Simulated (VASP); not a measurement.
A run of VASP 6.6.1 is set up as follows.

File INCAR:

```
ALGO = Normal
EDIFF = 1E-6
ENCUT = 600
GGA = PE
GGA_COMPAT = F
ISIF = 2
ISMEAR = 0
LASPH = T
LCHARG = F
LMAXMIX = 6
LREAL = F
LWAVE = F
NBANDS = 42
NELM = 200
PREC = Accurate
SIGMA = 0.2
```

KPOINTS

```
k-points
0
Gamma
  6 6 4
```

File POSCAR:

```
LaAl3N2
1.0
   -2.4566263484      4.2550016507      0.0000000000
    2.4566263484     -1.4183338836     -4.4278879440
   -7.3698790453     -4.2550016507      0.0000000000
La Al N
2 6 4
Direct
    1.0000000000      1.0000000000      1.0000000000
    0.5000000000      0.0000000000      0.5000000000
    0.2500000000      0.5000000000      0.7500000000
    0.7500000000      0.5000000000      0.2500000000
    0.8409419440      0.6818838880      0.6136473147
    0.3409419440      0.6818838880      0.1136473147
    0.6590580560      0.3181161120      0.8863526853
    0.1590580560      0.3181161120      0.3863526853
    0.0462858135      0.0925716269      0.6820952712
    0.5462858135      0.0925716269      0.1820952712
    0.4537141865      0.9074283731      0.8179047288
    0.9537141865      0.9074283731      0.3179047288
```

Potentials or basis: VASP PAW PBE potentials, release 64 (La, Al, N).

Command:

```bash
$ cat potpaw_PBE.64/La/POTCAR potpaw_PBE.64/Al/POTCAR potpaw_PBE.64/N/POTCAR > POTCAR
$ mpirun -np 1 vasp_std > vasp.out
```

Problem. Estimate the pressure.

Solution. -0.1 GPa.

Problem. What does it give for the band gap on the k mesh?

Solution. Zero (bands 30 and 31 overlap by 0.11 eV).

Problem. Predict the largest force.

Solution. 0.008 eV/Å.

Forces in eV/Å, atoms in the order of the input:
```
La   0.000  0.000  0.000
La   0.000  0.000  0.000
Al   0.000  0.000  0.000
Al   0.000  0.000  0.000
Al   0.003  0.001  0.008
Al   0.003  0.001  0.008
Al  -0.003 -0.001 -0.008
Al  -0.003 -0.001 -0.008
N   -0.002 -0.001 -0.006
N   -0.002 -0.001 -0.006
N    0.002  0.001  0.006
N    0.002  0.001  0.006
```

Caveat: spin-orbit coupling is left out, which moves the levels of the heavy elements.

The PBE single point behind this (12 atoms in its input) took 15 min (wall time) on one MPI rank of virtual AMD Turin. The host was shared with other jobs, which can slow a run.
